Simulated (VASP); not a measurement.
TiO2:

```
CELL_PARAMETERS angstrom
0.00000 2.39683 2.39683
2.39683 0.00000 2.39683
2.39683 2.39683 0.00000
ATOMIC_POSITIONS crystal
Ti 0.00000 0.00000 0.00000
O 0.25000 0.25000 0.25000
O 0.75000 0.75000 0.75000
```

Base run:

| Quantity | Value |
| --- | --- |
| Program | VASP 6.6.1 |
| Functional | PBE |
| Potentials or basis | VASP PAW PBE potentials, release 64 (Ti_sv, O) |
| Cutoff | 600 eV |
| k mesh | 10 × 10 × 10 |
| Occupations | gaussian, width 0.01 eV |
| Spin | no spin polarisation |

Its results: band gap on the k mesh 1.13 eV (least direct gap 1.84 eV); pressure 6.5 GPa.

Q: The run is repeated on the same cell with these changes: functional from PBE to r2SCAN; cutoff from 600 eV to 660 eV; k mesh from 10 × 10 × 10 to 4 × 4 × 4. What comes out?

A: Band gap on the k mesh 1.54 eV (least direct gap 2.24 eV); pressure 1.2 GPa.

Several settings changed at once.

Caveats: some runs use coarse meshes; the structure was generated, so it needn't be the stable form of TiO2; the cell stands under pressure (at least some runs); the PAW data sets were made with another functional, which shifts forces and pressure a little (at least some runs).

A k mesh can miss the band edges.

Wall time of the runs with 3 atoms in the input: r2SCAN single point, 28 s; PBE single point, 34 s. They ran on one MPI rank of Intel Xeon Platinum 8375C (Ice Lake). Launch command: `mpirun -np 1 vasp_std > vasp.out`. Each time covers all that its run computed. The hosts were shared with other jobs.
